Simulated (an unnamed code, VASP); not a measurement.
Two plane-wave programs on MgSi2N2

```xyz
5
Lattice="1.6695 -4.0648 0.0000 1.6695 4.0648 0.0000 0.0000 0.0000 5.4323" Properties=species:S:1:pos:R:3 pbc="T T T"
Mg    1.6695    0.0000    2.7162
Si    1.6695    2.8478    0.0000
Si    1.6695   -2.8478    0.0000
N     0.0000    0.0000    1.3061
N     0.0000    0.0000    4.1262
```

Alike in both runs: task relaxation of cell and atoms; functional PBE; k mesh 12 × 12 × 8; occupations gaussian, width 0.1 eV; no spin polarisation.

|  | VASP | unnamed code |
| --- | --- | --- |
| version | VASP 6.6.1 | unnamed code |
| potentials or method | VASP PAW PBE potentials, release 64 (Mg, Si, N) | scalar-relativistic, plane waves, PAW |
| plane-wave cutoff (eV) | 600 | 420 |
| valence electrons in the cell | 20 | 28 |

VASP gave:

- gap on the k mesh at the Fermi level, each at its own relaxed structure (eV): none
- relaxed volume (Å³/atom): 14.72
- relaxed length of the cell vector where the two differ most in proportion (Å): 5.425

Question: Estimate the unnamed code's values.

Answer: gap on the k mesh at the Fermi level, each at its own relaxed structure (eV): none; relaxed volume (Å³/atom): 14.76; relaxed length of the cell vector where the two differ most in proportion (Å): 5.428.

A gap of «none» marks a metal or a gap that the smearing closes. VASP's potentials hold 20 valence electrons a cell and the unnamed code's 28, so a difference there can come from the potentials and not from the codes.

How long it took:

|  | VASP | unnamed code |
| --- | --- | --- |
| wall time | not given | 142 s |
| run on | 1 core | 1 thread |
| processor | Intel Xeon Platinum 8259CL (Skylake/Cascade Lake) | AMD EPYC (Zen 3) |
| launch command | `mpirun -np 1 vasp_std > vasp.out` | `dft run input.yaml --threads 1 --pin off --max-ram 2560MiB --backend cpu --events-out ev --progress --plain --runs-dir out` |

Each time is that of a single run on a shared host, so it is rough. The unnamed code's time covers its whole relaxation, of 5 steps. The unnamed code was a development build.
